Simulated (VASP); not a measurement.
**Ho2Sb2N: single point with PBE**

Ho2Sb2N:

```
Ho Sb N
1.0
     2.53930    1.46607    4.82107
    -2.53930    1.46607    4.82107
     0.00000   -2.93214    4.82107
Ho Sb N
2 2 1
Direct
  0.89217 0.89217 0.89217
  0.10783 0.10783 0.10783
  0.67075 0.67075 0.67075
  0.32925 0.32925 0.32925
  0.50000 0.50000 0.50000
```

The cell was generated, and may not be a known phase.

```yaml
Program: VASP 6.6.1
Task: single point
Functional: PBE
Potentials_or_basis: VASP PAW PBE potentials, release 64 (Ho_3, Sb, N), 4f in core
Cutoff: 600 eV
k_mesh: 4 × 4 × 4
Occupations: gaussian, width 0.2 eV
Spin: no spin polarisation
```

```json
{
 "Pressure": "0.4 GPa",
 "Largest force": "0.041 eV/Å",
 "Band gap on the k mesh": "zero (an odd number of electrons rules out a gap without spin polarisation)"
}
```

Forces in eV/Å, atoms in the order of the input:
```
Ho   0.000  0.000  0.017
Ho   0.000  0.000 -0.017
Sb   0.000  0.000 -0.041
Sb   0.000  0.000  0.041
N    0.000  0.000  0.000
```

Stress tensor (GPa, compression positive):
```
0.32 0.00 0.00
0.00 0.32 0.00
0.00 0.00 0.53
```

Levels at points of the mesh, in eV from the Fermi level:
```csv
k point,band 14,band 15,band 16,band 17,band 18,band 19,band 20,band 21
"(0.00, 0.00, 0.00)",-3.01,-1.91,-1.91,-1.08,1.34,1.61,1.61,1.67
"(0.50, 0.00, 0.00)",-1.78,-1.75,-0.20,-0.13,0.44,1.92,2.34,2.58
"(0.50, 0.50, 0.00)",-2.22,-1.46,-0.17,0.45,0.48,1.00,1.93,2.10
"(0.50, 0.50, 0.50)",-1.62,-1.62,-1.46,-1.33,-1.33,0.20,0.20,3.18
```

Wall time 71 s on 1 thread of Intel(R) Xeon(R) Platinum 8488C (Sapphire Rapids) (shared host), peak memory 0.34 GiB.

Caveat: the k points lie up to 0.37 Å⁻¹ apart, too coarse for converged energies and pressures of a metal; spin-orbit coupling is left out, which moves the levels of the heavy elements; the 4f electrons are frozen in the core, so they carry no moment and show no levels; the run has no spin polarisation. Spin polarisation is off, so any magnetic state and its effect on volume and gap are missing.
